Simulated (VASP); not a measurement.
# WSeS in VASP: single point with PBEsol+D3(BJ)

Aim: the single point of WSeS with PBEsol+D3(BJ).

All numbers are computed with VASP 6.6.1; they aren't measurements. Logs are shortened: lines on timing, memory, paths and dates and some standing lists are left out, and cuts for length are marked.

### Step 1. The cell of the first run

The cell holds a slab with vacuum, 3 atoms: a = 3.211 Å, b = 3.211 Å, c = 24.760 Å, α = 90.00°, β = 90.00°, γ = 120.00°.

### Step 2. Single point, PBEsol+D3(BJ)

INCAR reads:

```
SYSTEM = WSeS
ALGO = Normal ; DIPOL = 0.5 0.5 0.622
EDIFF = 1E-6 ; ENCUT = 400
GGA = PS ; GGA_COMPAT = .False.
IDIPOL = 3 ; ISIF = 2
ISMEAR = 0 ; IVDW = 12
LASPH = .True. ; LCHARG = .True.
LDIPOL = .True. ; LELF = .True.
LREAL = .False. ; LVACPOTAV = .True.
LVHAR = .True. ; LWAVE = .False.
NBANDS = 20 ; NELM = 120
NELMDL = -8 ; PREC = Accurate
SIGMA = 0.04
```

KPOINTS reads:

```
k-points
0
Gamma
  12 12 1
  0 0 0
```

POSCAR reads:

```
WSeS
1.0
    3.2108861853      0.0000000000      0.0000000000
   -1.6054430927      2.7807090051      0.0000000000
    0.0000000000      0.0000000000     24.7600000000
S W Se
1 1 1
Direct
    0.3333333333      0.6666666667      0.5585260977
    0.0000000000      0.0000000000      0.6201216363
    0.3333333333      0.6666666667      0.6888133337
```

Potentials or basis: VASP PAW PBE potentials, release 64 (S, W_sv, Se).

Started as:

```console
cat potpaw_PBE.64/S/POTCAR potpaw_PBE.64/W_sv/POTCAR potpaw_PBE.64/Se/POTCAR > POTCAR
mpirun -np 1 vasp_std > vasp.out
```

OUTCAR:

```text
SYSTEM = WSeS
   EDIFF = 1E-6
   ENCUT = 400
   GGA = PS
   ISIF = 2
   ISMEAR = 0
   IVDW = 12
   LASPH = .True.
   LREAL = .False.
   NELM = 120
   NELMDL = -8
   PREC = Accurate
 IVDW          = 12

 ion  position               nearest neighbor table
   1  0.333  0.667  0.559-   2 2.40   2 2.40   2 2.40
   2  0.000  0.000  0.620-   1 2.40   1 2.40   1 2.40   3 2.52   3 2.52   3 2.52
   3  0.333  0.667  0.689-   2 2.52   2 2.52   2 2.52

  LATTYP: Found a hexagonal cell.
 ALAT       =     3.2108861853
 C/A-ratio  =     7.7112667878

  Lattice vectors:

 A1 = (   3.2108861853,   0.0000000000,   0.0000000000)
 A2 = (  -1.6054430927,   2.7807090051,   0.0000000000)
 A3 = (   0.0000000000,   0.0000000000,  24.7600000000)

Analysis of symmetry for initial positions (statically):
=====================================================================
 Subroutine PRICEL returns:
 Original cell was already a primitive cell.

 Routine SETGRP: Setting up the symmetry group for a
 hexagonal supercell.

 Subroutine GETGRP returns: Found  6 space group operations
 (whereof  6 operations were pure point group operations)
 out of a pool of 24 trial point group operations.

The static configuration has the point symmetry C_3v.

Analysis of symmetry for dynamics (positions and initial velocities):
=====================================================================
 Subroutine PRICEL returns:
 Original cell was already a primitive cell.

 Routine SETGRP: Setting up the symmetry group for a
 hexagonal supercell.

 Subroutine GETGRP returns: Found  6 space group operations
 (whereof  6 operations were pure point group operations)
 out of a pool of 24 trial point group operations.

The dynamic configuration has the point symmetry C_3v.

 Subroutine INISYM returns: Found  6 space group operations
 (whereof  6 operations are pure point group operations),
 and found     1 'primitive' translations

----------------------------------------------------------------------------------------

                                     Primitive cell

  volume of cell :     221.0707

  direct lattice vectors                    reciprocal lattice vectors
     3.210886185  0.000000000  0.000000000     0.311440500  0.179810257  0.000000000
    -1.605443093  2.780709005  0.000000000     0.000000000  0.359620513  0.000000000
     0.000000000  0.000000000 24.760000000     0.000000000  0.000000000  0.040387722

  length of vectors
     3.210886185  3.210886185 24.760000000     0.359620513  0.359620513  0.040387722
[... 81 lines left out ...]
   IBRION =     -1    ionic relax: 0-MD 1-quasi-New 2-CG
   NFREE  =      0    steps in history (QN), initial steepest desc. (CG)
   ISIF   =      2    stress and relaxation
   ISYM   =      2    0-nonsym 1-usesym 2-fastsym
   POTIM  = 0.5000    time-step for ionic-motion
   TEBEG  =    0.0;   TEEND  =   0.0 temperature during run
   PSTRESS=    0.0 pullay stress
   NELECT =      26.0000    total number of electrons
   NUPDOWN=      -1.0000    fix difference up-down
   EMIN   =  10.00;   EMAX   =-10.00  energy-range for DOS
   EFERMI =   0.00;   METHOD = LEGACY
   ISMEAR =     0;   SIGMA  =   0.04  broadening in eV -4-tet -1-fermi 0-gaus
   EFERMI_NEDOS =   21; number of points for ismear=-14 and -15
   IALGO  =     38    algorithm
   IMIX   =      4    mixing-type and parameters
     AMIX     =   0.40;   BMIX     =  1.00
     AMIX_MAG =   1.60;   BMIX_MAG =  1.00
  volume/ion in A,a.u.               =      73.69       497.29
  Fermi-wavevector in a.u.,A,eV,Ry     =   0.802088  1.515727  8.753252  0.643346
  Thomas-Fermi vector in A             =   1.909699
   LORBIT       =      0    0 simple, 1 ext, 2 COOP (PROOUT), +10 PAW based schemes
   GGA     = PS    functional components
   LHFCALC =     F    Hartree Fock is set to
   AEXX    =    0.0000 exact exchange contribution
   IVDW    =    12    specifies the selected vdW correction
   LEPSILON=     F    determine dielectric tensor
   LRPA    =     F    only Hartree local field effects (RPA)
 non-spin polarized calculation
 Gauss-broadening in eV      SIGMA  =   0.04
  energy-cutoff  :      400.00
  volume of cell :      221.07
 maximum number of plane-waves:      4040
 NGX is ok and might be reduce to    24
   NGX = 11   NGY = 11   NGZ = 81

 dipolmoment           0.000000      0.000000      0.000020 electrons x Angstroem

 number of electron      26.0000005 magnetization

 dipolmoment           0.000000      0.000000     -0.033442 electrons x Angstroem

 Free energy of the ion-electron system (eV)
  ---------------------------------------------------
  ext. energy  EPLUGINS =         0.00000000
  ---------------------------------------------------
  free energy    TOTEN  =       -24.21183268 eV

  energy without entropy =      -24.21183268  energy(sigma->0) =      -24.21183268

 E-fermi :  -2.1353     XC(G=0):  -3.2144

 val. band max:       -2.4533131568   @ k =   0.3333   0.3333   0.0000
 cond. band min:      -0.6518786334   @ k =   0.3333   0.3333   0.0000
 fundamental gap:      1.8014345234
 Fermi energy:        -2.1353194323

 k-point     1 :       0.0000    0.0000    0.0000
  band No.  band energies     occupation
      1     -76.3401      2.00000
      2     -40.6133      2.00000
      3     -40.4440      2.00000
      4     -40.4440      2.00000
      5     -17.3764      2.00000
      6     -15.7864      2.00000
[... 426 lines left out ...]
     19       4.4374      0.00000
     20       6.7327      0.00000

------------------------ aborting loop because EDIFF is reached ----------------------------------------

 Edisp (eV)   -0.80364

 E8    (eV) :    -0.5517

  FORCE on cell =-STRESS in cart. coord.  units (eV):
  Direction    XX          YY          ZZ          XY          YZ          ZX
  --------------------------------------------------------------------------------------
  -------------------------------------------------------------------------------------
  Total      -0.72690    -0.72690     0.26256     0.00000    -0.00000     0.00000
  in kB      -5.26808    -5.26808     1.90284     0.00000    -0.00000     0.00000
  external pressure =       -2.88 kB  Pullay stress =        0.00 kB

 VOLUME and BASIS-vectors are now :
 -----------------------------------------------------------------------------
  energy-cutoff  :      400.00
  volume of cell :      221.07
      direct lattice vectors                 reciprocal lattice vectors
     3.210886185  0.000000000  0.000000000     0.311440500  0.179810257  0.000000000
    -1.605443093  2.780709005  0.000000000     0.000000000  0.359620513  0.000000000
     0.000000000  0.000000000 24.760000000     0.000000000  0.000000000  0.040387722

 POSITION                                       TOTAL-FORCE (eV/Angst)
 -----------------------------------------------------------------------------------
     -0.00000      1.85381     13.82911        -0.000000     -0.000000     -0.098360
      0.00000      0.00000     15.35421         0.000000     -0.000000      0.015186
     -0.00000      1.85381     17.05502         0.000000      0.000000      0.083174
 -----------------------------------------------------------------------------------
    total drift:                                0.000000      0.000000      0.000414

  FREE ENERGIE OF THE ION-ELECTRON SYSTEM (eV)
  ---------------------------------------------------
  free  energy   TOTEN  =       -25.0154699149 eV

  energy  without entropy=      -25.0154699149  energy(sigma->0) =      -25.01546991

 vacuum level on the upper side and lower side of the slab         2.670         3.347
```

OSZICAR:

```text
N       E                     dE             d eps       ncg     rms          rms(c)
DAV:   1     0.158376707361E+03    0.15838E+03   -0.11970E+04   912   0.827E+02
DAV:   2    -0.114154156215E+02   -0.16979E+03   -0.16560E+03  1060   0.212E+02
DAV:   3    -0.251551478946E+02   -0.13740E+02   -0.13661E+02  1068   0.605E+01
[... 19 lines left out ...]
DAV:  23    -0.242118220475E+02   -0.88342E-05   -0.21900E-07   796   0.220E-03    0.723E-04
DAV:  24    -0.242118294914E+02   -0.74439E-05   -0.19736E-07   696   0.122E-03    0.660E-04
DAV:  25    -0.242118313613E+02   -0.18699E-05   -0.33326E-08   684   0.556E-04    0.301E-04
DAV:  26    -0.242118325225E+02   -0.11613E-05   -0.37013E-08   624   0.448E-04    0.141E-04
DAV:  27    -0.242118326789E+02   -0.15641E-06   -0.24116E-09   576   0.173E-04
   1 F= -.25015470E+02 E0= -.25015470E+02  d E =-.111877E-30
```

stdout:

```text
POSCAR found type information on POSCAR S W Se
 POSCAR found :  3 types and       3 ions
 scaLAPACK will be used
 -----------------------------------------------------------------------------
|                                                                             |
[... 23 lines left out ...]
|     field-free region was found. Please increase the size of  your cell     |
|     in the dimension of the dipole correction to obtain accurate            |
|     workfunction values.                                                    |
|                                                                             |
 -----------------------------------------------------------------------------
```

Wall time 77 s (1 thread of Intel Xeon (Emerald Rapids), shared host); peak memory 0.33 GiB.

What came out:

- Free energy: -25.0155 eV
- Largest force: 0.098 eV/Å
- Band gap on the k mesh: 1.80 eV
- Dispersion energy per atom: -0.268 eV

Forces on the atoms (eV/Å):
```
S    0.000  0.000 -0.098
W    0.000  0.000  0.015
Se   0.000  0.000  0.083
```

Levels at points of the mesh, in eV from the valence-band top:
```csv
k point,band 9,band 10,band 11,band 12,band 13,band 14,band 15,band 16,band 17,band 18
"(0.00, 0.00, 0.00)",-2.72,-2.27,-1.25,-1.25,-0.10,3.04,3.04,3.33,3.33,4.57
"(0.50, 0.00, 0.00)",-4.33,-3.25,-2.14,-0.95,-0.93,2.78,3.09,3.93,4.75,4.91
```

Caveat: the PAW data sets were made with another functional, which shifts forces and pressure a little; spin-orbit coupling is left out, which moves the levels of the heavy elements.
